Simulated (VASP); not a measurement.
Set up this calculation in VASP 6.6.1, as the native input.

```yaml
Task: single point
Functional: PBE
Potentials_or_basis: VASP PAW PBE potentials, release 64 (Li_sv, Cl, O)
Cutoff: 650 eV
k_mesh: 1 × 1 × 1
Occupations: fermi-dirac, width 0.05 eV
Spin: no spin polarisation
Dipole_correction: no
Further_INCAR_settings: ALGO = Normal; EDIFF = 1e-06; NBANDS = 60; ISYM = 0
```

The structure of Li3ClO lies in POSCAR:

```
Li3ClO
1.0
    6.1520850000     -0.0448230000      0.0552540000
   -0.0448230000      6.4475270000      0.0285950000
    0.0552540000      0.0285950000      6.3951030000
Li Cl O
12 4 4
Direct
    0.7845146034      0.5645622089      0.6459595371
    0.6526564845      0.8470036835      0.4337437643
    0.4667389993      0.3990218429      0.4745422824
    0.3892481461      0.1233018476      0.1211148072
    0.0617213137      0.5036514268     -0.0168784243
    0.6015931039      0.7733416950      0.1032610216
    0.0675457996      0.2284077316      0.6512183628
    0.1332471429      0.8169053762      0.7369493741
    0.7221399974      0.3595550887      0.0976163166
    0.8956181642      1.0297961634      0.3119680000
    0.7375303492      0.1134007658      0.8616129878
    0.0793826165      0.6874153461      0.3899340091
    0.1497841476      0.8587170206      0.0840566311
    0.3839076410      0.5581342797      0.7806278832
    0.1167784336      0.3179645880      0.2799123528
    0.3951451488      0.0695883919      0.5839327013
    0.6347542948      0.5736648000      0.3097151588
    0.6611734769      0.0837932950      0.1518883201
    0.8626830086      0.3637047530      0.8153462385
    0.9259073686      0.8325845059      0.5540431734
```

The input as run:

INCAR

```
PREC = Accurate ; ENCUT = 650
EDIFF = 1E-6 ; ISMEAR = -1
SIGMA = 0.05 ; LREAL = False
LASPH = True ; NELM = 120
ALGO = Normal ; ISIF = 2
LWAVE = False ; LCHARG = False
GGA = PE ; ISYM = 0
NBANDS = 60 ; GGA_COMPAT = False
```

KPOINTS

```
regular mesh
0
Gamma
  1 1 1
```

Potentials or basis: VASP PAW PBE potentials, release 64 (Li_sv, Cl, O).

The run is started by

```sh
$ cat potpaw_PBE.64/Li_sv/POTCAR potpaw_PBE.64/Cl/POTCAR potpaw_PBE.64/O/POTCAR > POTCAR
$ mpirun -np 1 vasp_gam > vasp.out
```

Results of the run:

```json
{
 "Pressure": "3.9 GPa",
 "Largest force": "1.554 eV/Å"
}
```

Caveat: the k points lie up to 1.02 Å⁻¹ apart, too coarse for converged energies, forces and pressures; the atoms stand as in a frame of molecular dynamics.

Run time: 37 s on 1 thread of Intel(R) Xeon(R) Processor (Emerald Rapids), on a shared host, peak memory 0.37 GiB.
